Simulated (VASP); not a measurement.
MgSe, 2 atoms in the cell. Symmetry: F-43m, No. 216, cubic system. The conventional cell has a = 5.938 Å, b = 5.938 Å, c = 5.938 Å, α = 90.00°, β = 90.00°, γ = 90.00°. Se (site symmetry -43m) has 4 Mg at 2.57 Å within 3.4 Å. Within 3.4 Å of Mg (site symmetry -43m) lie 4 Se at 2.57 Å. 

| Property | Result |
| --- | --- |
| Program | VASP 6.6.1 |
| Task | single point |
| Functional | PBE |
| Potentials or basis | VASP PAW PBE potentials, release 64 (Se, Mg) |
| Cutoff | 600 eV |
| k mesh | 8 × 8 × 8 |
| Occupations | gaussian, width 0.02 eV |
| Spin | no spin polarisation |
| Dipole correction | no |
| Further INCAR settings | ALGO = Normal; EDIFF = 1e-06; NBANDS = 11 |

Potentials or basis: VASP PAW PBE potentials, release 64 (Se, Mg).

Launch:

```bash
$ cat potpaw_PBE.64/Se/POTCAR potpaw_PBE.64/Mg/POTCAR > POTCAR
$ mpirun -np 1 vasp_std > vasp.out
```

Hardware: 1 thread of Intel(R) Xeon(R) Platinum 8259CL CPU @ 2.50GHz (Skylake/Cascade Lake), with other jobs on the host.

Task: Estimate the wall time of this run.

Result: It took 20 s on 1 thread of Intel(R) Xeon(R) Platinum 8259CL CPU @ 2.50GHz (Skylake/Cascade Lake) (shared host), peak memory 0.21 GiB. Counts: scf iterations 13, k points 29.
